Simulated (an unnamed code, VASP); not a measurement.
# Se: VASP beside the unnamed code

The input INCAR:

```
  PREC = Accurate
  ENCUT = 600
  EDIFF = 1E-7
  ISMEAR = 0
  SIGMA = 0.02
  LREAL = F
  LASPH = T
  NELM = 80
  ALGO = Normal
  ISIF = 3
  LWAVE = F
  LCHARG = F
  GGA = PE
  IVDW = 12
  IBRION = 2
  NSW = 90
  EDIFFG = -0.02
```

File KPOINTS:

```
Automatic mesh
0
Gamma
  6 6 6
```

Contents of POSCAR:

```
Se
1.0
    5.6810000000      3.2799268793      1.4763333333
   -5.6810000000      3.2799268793      1.4763333333
    0.0000000000     -6.5598537585      1.4763333333
Se
6
Direct
    0.2806600000      0.1625100000      0.9181800000
    0.9181800000      0.2806600000      0.1625100000
    0.1625100000      0.9181800000      0.2806600000
    0.7193400000      0.8374900000      0.0818200000
    0.0818200000      0.7193400000      0.8374900000
    0.8374900000      0.0818200000      0.7193400000
```

Input for the unnamed code:

```yaml
crystal:
  lattice:
    - [5.681, 3.2799268793, 1.4763333333]
    - [-5.681, 3.2799268793, 1.4763333333]
    - [0.0, -6.5598537585, 1.4763333333]
  atoms:
    - { symbol: Se, position: [0.28066, 0.16251, 0.91818] }
    - { symbol: Se, position: [0.91818, 0.28066, 0.16251] }
    - { symbol: Se, position: [0.16251, 0.91818, 0.28066] }
    - { symbol: Se, position: [0.71934, 0.83749, 0.08182] }
    - { symbol: Se, position: [0.08182, 0.71934, 0.83749] }
    - { symbol: Se, position: [0.83749, 0.08182, 0.71934] }
basis:
  ecutwfc: 420
kpoints:
  mp_grid: { grid: [6, 6, 6] }
hamiltonian:
  xc: pbe
  dispersion: d3bj
scf:
  occupations: { method: gaussian, width: 0.02 }
output:
  forces: true
  stress: true
  eigenvalues: true
  write_density: true
  write_potential: true
  elf: true
  volumetric_format: npy
relax:
  adjacent_minimum: "off"
  f_tol: 0.02
  max_steps: 70
  cell: { stress_tol: 0.03 }
```

Alike in both runs: task relaxation of cell and atoms; functional PBE; dispersion D3(BJ); k mesh 6 × 6 × 6; occupations gaussian, width 0.02 eV; no spin polarisation.

|  | VASP | unnamed code |
| --- | --- | --- |
| version | VASP 6.6.1 | unnamed code |
| potentials or method | VASP PAW PBE potentials, release 64 (Se) | scalar-relativistic, plane waves, PAW |
| plane-wave cutoff (eV) | 600 | 420 |
| valence electrons in the cell | 36 | 96 |

```tsv
	VASP	unnamed code	unnamed code less VASP
gap on the k mesh at the Fermi level, each at its own relaxed structure (eV)	1.00	1.03	+0.031
relaxed volume (Å³/atom)	25.10	25.16	+0.066
relaxed length of the cell vector where the two differ most in proportion (Å)	6.438	6.445	+0.0067
```

VASP's potentials hold 36 valence electrons a cell and the unnamed code's 96, so a difference there can come from the potentials and not from the codes.

Cost of the runs:

|  | VASP | unnamed code |
| --- | --- | --- |
| wall time | not given | 99 s |
| run on | 1 core | 2 threads |
| processor | AMD EPYC 9R45 (Zen 5) | Arm Neoverse V1 |
| launch command | `mpirun -np 1 vasp_std > vasp.out` | `dft run input.yaml --threads 2 --pin off --max-ram 5120MiB --backend cpu --events-out ev --progress --plain --runs-dir out` |

Each time is that of a single run on a shared host, so it is rough. The unnamed code's time covers its whole relaxation, of 9 steps. The unnamed code was a development build. These times show the scale of the cost.
